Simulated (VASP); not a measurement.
Wanted: the native input for a VASP 6.6.1 run.

```
Task                               : single point
Functional                         : PBE0
Potentials or basis                : VASP PAW PBE potentials, release 64 (Ba_sv, F, Ca_sv)
Cutoff                             : 520 eV
k mesh                             : 2 × 2 × 4
Occupations                        : gaussian, width 0.01 eV
Spin                               : no spin polarisation
Dipole correction                  : no
Grid for exact exchange (PRECFOCK) : Fast
Further INCAR settings             : ALGO = Normal; EDIFF = 1e-07; NBANDS = 60
Share of exact exchange            : 0.25
```

The system is Ba3CaF8.

```
Ba F Ca
1.0
     4.22818   -6.03781    0.00000
     4.22818    6.03781    0.00000
     0.00000    0.00000    4.26877
Ba F Ca
3 8 1
Cartesian
  2.1141 3.0189 0.0000
  4.2282 0.0000 2.1344
  2.1141 -3.0189 0.0000
  1.9476 -1.4261 2.1344
  1.9476 1.4261 2.1344
  4.2282 -4.6773 0.0000
  4.2282 -1.5078 0.0000
  4.2282 1.5078 0.0000
  4.2282 4.6773 0.0000
  6.5088 -1.4261 2.1344
  6.5088 1.4261 2.1344
  0.0000 0.0000 2.1344
```

These files were run (other wordings do the same):

POSCAR

```
Ba3CaF8
1.0
    4.2281836925     -6.0378118374      0.0000000000
    4.2281836925      6.0378118374      0.0000000000
    0.0000000000      0.0000000000      4.2687737177
Ba F Ca
3 8 1
Direct
    0.0000000000      0.5000000000      0.0000000000
    0.5000000000      0.5000000000      0.5000000000
    0.5000000000      0.0000000000      0.0000000000
    0.3484087607      0.1122110806      0.5000000000
    0.1122110806      0.3484087607      0.5000000000
    0.8873347326      0.1126652674      0.0000000000
    0.6248599688      0.3751400312      0.0000000000
    0.3751400312      0.6248599688      0.0000000000
    0.1126652674      0.8873347326      0.0000000000
    0.8877889194      0.6515912393      0.5000000000
    0.6515912393      0.8877889194      0.5000000000
    0.0000000000      0.0000000000      0.5000000000
```

INCAR.step1

```
SYSTEM = Ba3CaF8
ALGO = Normal
EDIFF = 1E-5
ENCUT = 520
GGA = PE
ISIF = 2
ISMEAR = 0
KPAR = 4
LASPH = .True.
LREAL = .False.
LWAVE = .True.
NBANDS = 60
NELM = 100
PREC = Accurate
SIGMA = 0.01
```

INCAR.step2

```
SYSTEM = Ba3CaF8
AEXX = 0.25
ALGO = Normal
EDIFF = 1E-7
ENCUT = 520
GGA = PE
ISIF = 2
ISMEAR = 0
ISTART = 1
KPAR = 4
LASPH = .True.
LCHARG = .True.
LHFCALC = .True.
LREAL = .False.
LVHAR = .True.
LWAVE = .False.
NBANDS = 60
NELM = 100
PREC = Accurate
PRECFOCK = Fast
SIGMA = 0.01
```

KPOINTS

```
k-points
0
Gamma
  2 2 4
  0 0 0
```

Potentials or basis: VASP PAW PBE potentials, release 64 (Ba_sv, F, Ca_sv).

Run with:

```console
$ cat potpaw_PBE.64/Ba_sv/POTCAR potpaw_PBE.64/F/POTCAR potpaw_PBE.64/Ca_sv/POTCAR > POTCAR
$ cp INCAR.step1 INCAR
$ mpirun -np 4 vasp_std > vasp.out
$ cp INCAR.step2 INCAR
$ mpirun -np 4 vasp_std > vasp.out
```

Results of the run:

The pressure is 1.4 GPa. The largest force is 0.009 eV/Å and the band gap on the k mesh is 8.85 eV (least direct gap 8.87 eV).

Caveat: the k points lie up to 0.45 Å⁻¹ apart; the PAW data sets were made with another functional, which shifts forces and pressure a little; spin-orbit coupling is left out, which moves the levels of the heavy elements.

Run time: 39 min on 4 MPI ranks on Intel(R) Xeon(R) Platinum 8259CL CPU @ 2.50GHz (Skylake/Cascade Lake) (shared host), peak memory 0.45 GiB a rank.
